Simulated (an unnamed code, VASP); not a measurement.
## Two plane-wave programs on CdF2

File INCAR:

```
PREC = Accurate
ENCUT = 700
EDIFF = 1E-7
ISMEAR = 0
SIGMA = 0.02
LREAL = F
LASPH = T
NELM = 120
ALGO = Normal
ISIF = 3
LWAVE = F
LCHARG = F
GGA = PE
IBRION = 2
NSW = 100
EDIFFG = -0.01
GGA_COMPAT = F
NELMIN = 4
```

File KPOINTS:

```
Automatic mesh
0
Gamma
  6 6 8
```

File POSCAR:

```
CdF2
1.0
    3.7806316244      0.0000000000      0.0000000000
    0.0000000000      3.7806316244      0.0000000000
    0.0000000000      0.0000000000      3.2956069518
Cd F
1 2
Direct
    0.0000000000      0.0000000000      0.0000000000
    0.5000000000      0.0000000000      0.3310550482
    0.0000000000      0.5000000000      0.6689449518
```

Input for the unnamed code:

```yaml
crystal:
  lattice:
    - [3.7806316244, 0.0, 0.0]
    - [0.0, 3.7806316244, 0.0]
    - [0.0, 0.0, 3.2956069518]
  atoms:
    - { symbol: Cd, position: [0.0, 0.0, 0.0] }
    - { symbol: F, position: [0.5, 0.0, 0.3310550482] }
    - { symbol: F, position: [0.0, 0.5, 0.6689449518] }
basis:
  ecutwfc: 420
kpoints:
  mp_grid: { grid: [6, 6, 8] }
hamiltonian:
  xc: pbe
scf:
  occupations: { method: gaussian, width: 0.02 }
output:
  forces: true
  stress: true
  eigenvalues: true
relax:
  adjacent_minimum: "off"
  f_tol: 0.01
  max_steps: 80
  cell: { stress_tol: 0.05 }
```

Change from the starting cell: ordered vacancies on the cation sites of zinc blende (P-4m2, No. 115).

Alike in both runs: task relaxation of cell and atoms; functional PBE; k mesh 6 × 6 × 8; occupations gaussian, width 0.02 eV; no spin polarisation.

```csv
,VASP,unnamed code
version,VASP 6.6.1,unnamed code
potentials or method,"VASP PAW PBE potentials, release 64 (Cd_sv_GW, F)","scalar-relativistic, plane waves, PAW"
plane-wave cutoff (eV),700,420
valence electrons in the cell,34,34
```

```csv
,VASP,unnamed code,unnamed code less VASP
"gap on the k mesh at the Fermi level, each at its own relaxed structure (eV)",2.54,2.65,+0.105
relaxed volume (Å³/atom),15.34,15.70,+0.364
relaxed length of the cell vector where the two differ most in proportion (Å),3.237,3.296,+0.0586
```

How long it took:

- unnamed code: 18 s of wall time on 1 thread of an Arm Neoverse N1, started by `dft run input.yaml --threads 1 --pin off --max-ram 2560MiB --backend cpu --events-out ev --progress --plain --runs-dir out`.

Each run was timed once on a shared host, so it is rough. The unnamed code's time covers its whole relaxation, of 2 steps. The unnamed code was a development build.
